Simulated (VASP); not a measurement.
# Sb (R-3m) in VASP: single point with PBEsol

Aim: the single point of Sb with PBEsol.

Program: VASP 6.6.1. These are calculated values, not measurements. Logs are shortened: lines on timing, memory, paths and dates and some standing lists are left out, and cuts for length are marked.

**1. The cell of the first run**

Symmetry: R-3m, No. 166, trigonal system. The conventional cell has a = 4.337 Å, b = 4.337 Å, c = 11.349 Å, α = 90.00°, β = 90.00°, γ = 120.00°. Within 3.9 Å of Sb (site symmetry 3m) lie 6 Sb at 2.93 to 3.37 Å.

**2. Single point, PBEsol**

INCAR reads:

```
ALGO     = Normal         # electronic algorithm
EDIFF    = 1E-6           # SCF threshold, eV
ENCUT    = 500            # plane-wave cutoff, eV
GGA      = PS             # functional
GGA_COMPAT= F            
ISIF     = 2              # what is computed and relaxed
ISMEAR   = -1             # smearing method
LASPH    = T              # aspherical terms in the spheres
LCHARG   = F              # write CHGCAR
LREAL    = F              # projectors in reciprocal space
LWAVE    = F              # write WAVECAR
NBANDS   = 12             # bands
NELM     = 120            # most SCF steps
PREC     = Accurate       # precision mode
SIGMA    = 0.05           # smearing width, eV
```

KPOINTS reads:

```
k-points
0
Gamma
  9 9 9
```

POSCAR reads:

```
Sb
1.0
    2.1684666409      1.2519647989      3.7828881425
   -2.1684666409      1.2519647989      3.7828881425
    0.0000000000     -2.5039295978      3.7828881425
Sb
2
Direct
    0.2337345255      0.2337345255      0.2337345255
    0.7662654745      0.7662654745      0.7662654745
```

Potentials or basis: VASP PAW PBE potentials, release 64 (Sb).

Command:

```console
$ cat potpaw_PBE.64/Sb/POTCAR > POTCAR
$ mpirun -np 1 vasp_std > vasp.out
```

OUTCAR:

```text
EDIFF = 1E-6
   ENCUT = 500
   GGA = PS
   ISIF = 2
   ISMEAR = -1
   LASPH = T
   LREAL = F
   NELM = 120
   PREC = Accurate

 ion  position               nearest neighbor table
   1  0.234  0.234  0.234-   2 2.93   2 2.93   2 2.93   2 3.37   2 3.37   2 3.37
   2  0.766  0.766  0.766-   1 2.93   1 2.93   1 2.93   1 3.37   1 3.37   1 3.37

  LATTYP: Found a trigonal (rhomboedric) cell.
 ALAT       =     4.5365081427
 COS(alpha) =     0.5430253624

  Lattice vectors:

 A1 = (   2.1684666409,   1.2519647989,   3.7828881425)
 A2 = (  -2.1684666409,   1.2519647989,   3.7828881425)
 A3 = (   0.0000000000,  -2.5039295978,   3.7828881425)

Analysis of symmetry for initial positions (statically):
=====================================================================
 Subroutine PRICEL returns:
 Original cell was already a primitive cell.

 Routine SETGRP: Setting up the symmetry group for a
 trigonal (rhombohedral) supercell.

 Subroutine GETGRP returns: Found 12 space group operations
 (whereof 12 operations were pure point group operations)
 out of a pool of 12 trial point group operations.

The static configuration has the point symmetry D_3d.

Analysis of symmetry for dynamics (positions and initial velocities):
=====================================================================
 Subroutine PRICEL returns:
 Original cell was already a primitive cell.

 Routine SETGRP: Setting up the symmetry group for a
 trigonal (rhombohedral) supercell.

 Subroutine GETGRP returns: Found 12 space group operations
 (whereof 12 operations were pure point group operations)
 out of a pool of 12 trial point group operations.

The dynamic configuration has the point symmetry D_3d.

 Subroutine INISYM returns: Found 12 space group operations
 (whereof 12 operations are pure point group operations),
 and found     1 'primitive' translations

----------------------------------------------------------------------------------------

                                     Primitive cell

  volume of cell :      61.6197

  direct lattice vectors                    reciprocal lattice vectors
     2.168466641  1.251964799  3.782888143     0.230577677  0.133124084  0.088116096
    -2.168466641  1.251964799  3.782888143    -0.230577677  0.133124084  0.088116096
     0.000000000 -2.503929598  3.782888143     0.000000000 -0.266248167  0.088116096

  length of vectors
     4.536508143  4.536508143  4.536508143     0.280450589  0.280450589  0.280450589
[... 89 lines left out ...]
   POTIM  = 0.5000    time-step for ionic-motion
   TEBEG  =    0.0;   TEEND  =   0.0 temperature during run
   PSTRESS=    0.0 pullay stress
   NELECT =      10.0000    total number of electrons
   NUPDOWN=      -1.0000    fix difference up-down
   EMIN   =  10.00;   EMAX   =-10.00  energy-range for DOS
   EFERMI =   0.00;   METHOD = LEGACY
   ISMEAR =    -1;   SIGMA  =   0.05  broadening in eV -4-tet -1-fermi 0-gaus
   EFERMI_NEDOS =   21; number of points for ismear=-14 and -15
   IALGO  =     38    algorithm
   IMIX   =      4    mixing-type and parameters
     AMIX     =   0.40;   BMIX     =  1.00
     AMIX_MAG =   1.60;   BMIX_MAG =  1.00
  volume/ion in A,a.u.               =      30.81       207.92
  Fermi-wavevector in a.u.,A,eV,Ry     =   0.892966  1.687461 10.849128  0.797388
  Thomas-Fermi vector in A             =   2.014983
   LORBIT       =      0    0 simple, 1 ext, 2 COOP (PROOUT), +10 PAW based schemes
   GGA     = PS    functional components
   LHFCALC =     F    Hartree Fock is set to
   AEXX    =    0.0000 exact exchange contribution
   IVDW    =     0    specifies the selected vdW correction
   LEPSILON=     F    determine dielectric tensor
   LRPA    =     F    only Hartree local field effects (RPA)
 non-spin polarized calculation
  energy-cutoff  :      500.00
  volume of cell :       61.62
 maximum number of plane-waves:      1578
 NGX is ok and might be reduce to    36

 number of electron      10.0000000 magnetization

 Free energy of the ion-electron system (eV)
  ---------------------------------------------------
  ext. energy  EPLUGINS =         0.00000000
  ---------------------------------------------------
  free energy    TOTEN  =        -9.11506233 eV

  energy without entropy =       -9.11356759  energy(sigma->0) =       -9.11431496

 E-fermi :   6.8491     XC(G=0):  -9.5816

 val. band max:        6.7782436368   @ k =   0.3333   0.2222   0.2222
 cond. band min:       6.8895223505   @ k =   0.4444  -0.0000   0.0000
 fundamental gap:      0.1112787137
 Fermi energy:         6.8490533785

 k-point     1 :       0.0000    0.0000    0.0000
  band No.  band energies     occupation
      1      -5.6902      2.00000
      2       1.9716      2.00000
      3       4.8724      2.00000
      4       5.1421      2.00000
      5       5.1421      2.00000
      6       8.9503      0.00000
      7       9.5507      0.00000
      8       9.5507      0.00000
      9      11.9627      0.00000
     10      11.9627      0.00000
     11      12.0878      0.00000
     12      13.4131      0.00000
[... 331 lines left out ...]
 k-point    24 :       0.4444    0.4444    0.0000
  band No.  band energies     occupation
      1      -3.5302      2.00000
      2      -0.9913      2.00000
      3       1.7089      2.00000
      4       3.2753      2.00000
      5       3.3544      2.00000
      6       8.4624      0.00000
      7      11.6336      0.00000
      8      12.1976      0.00000
      9      13.1848      0.00000
     10      15.4283      0.00000
     11      16.4091      0.00000
     12      17.6230      0.00000

 [... further k-points ...]

------------------------ aborting loop because EDIFF is reached ----------------------------------------

  FORCE on cell =-STRESS in cart. coord.  units (eV):
  Direction    XX          YY          ZZ          XY          YZ          ZX
  --------------------------------------------------------------------------------------
  -------------------------------------------------------------------------------------
  Total       -0.3149862     -0.3149862     -0.4572989      0.0000000     -0.0000000      0.0000000
  in kB       -8.1899740     -8.1899740    -11.8902544      0.0000000     -0.0000000      0.0000000
  external PRESSURE =      -9.4234008 kB  Pullay stress =       0.0000000 kB

 VOLUME and BASIS-vectors are now :
 -----------------------------------------------------------------------------
  energy-cutoff  :      500.00
  volume of cell :       61.62
      direct lattice vectors                 reciprocal lattice vectors
     2.168466641  1.251964799  3.782888143     0.230577677  0.133124084  0.088116096
    -2.168466641  1.251964799  3.782888143    -0.230577677  0.133124084  0.088116096
     0.000000000 -2.503929598  3.782888143     0.000000000 -0.266248167  0.088116096

 POSITION                                       TOTAL-FORCE (eV/Angst)
 -----------------------------------------------------------------------------------
      0.00000      0.00000      2.65257         0.000000      0.000000      0.045649
      0.00000      0.00000      8.69609         0.000000     -0.000000     -0.045649
 -----------------------------------------------------------------------------------
    total drift:                                0.000000     -0.000000     -0.000000

  FREE ENERGIE OF THE ION-ELECTRON SYSTEM (eV)
  ---------------------------------------------------
  free  energy   TOTEN  =        -9.1150623252 eV

  energy  without entropy=       -9.1135675866  energy(sigma->0) =       -9.11431496
```

OSZICAR:

```text
N       E                     dE             d eps       ncg     rms          rms(c)
DAV:   1     0.325363500877E+02    0.32536E+02   -0.34293E+03  2040   0.631E+02
DAV:   2    -0.723855994227E+01   -0.39775E+02   -0.38286E+02  2676   0.105E+02
DAV:   3    -0.911343609147E+01   -0.18749E+01   -0.18621E+01  2516   0.251E+01
DAV:   4    -0.913018085896E+01   -0.16745E-01   -0.16742E-01  2332   0.283E+00
DAV:   5    -0.913038674421E+01   -0.20589E-03   -0.20588E-03  2528   0.348E-01    0.280E+00
DAV:   6    -0.912092659961E+01    0.94601E-02   -0.22353E-03  2360   0.268E-01    0.167E+00
DAV:   7    -0.911501466717E+01    0.59119E-02   -0.55674E-03  2376   0.415E-01    0.574E-02
DAV:   8    -0.911505453736E+01   -0.39870E-04   -0.12602E-04  2504   0.740E-02    0.167E-02
DAV:   9    -0.911506284374E+01   -0.83064E-05   -0.13520E-05  2448   0.215E-02    0.505E-03
DAV:  10    -0.911506232519E+01    0.51855E-06   -0.13497E-06  1696   0.640E-03
   1 F= -.91150623E+01 E0= -.91143150E+01  d E =-.149474E-02
```

Wall time 64 s (1 thread of Intel Xeon 8481C, shared host); peak memory 0.22 GiB.

What came out:

* Free energy: -9.1151 eV
* Pressure: -0.9 GPa
* Largest force: 0.046 eV/Å

Forces in eV/Å, atoms in the order of the input:
```
Sb   0.000  0.000  0.046
Sb   0.000  0.000 -0.046
```

Caveat: the PAW data sets were made with another functional, which shifts forces and pressure a little; spin-orbit coupling is left out, which moves the levels of the heavy elements.
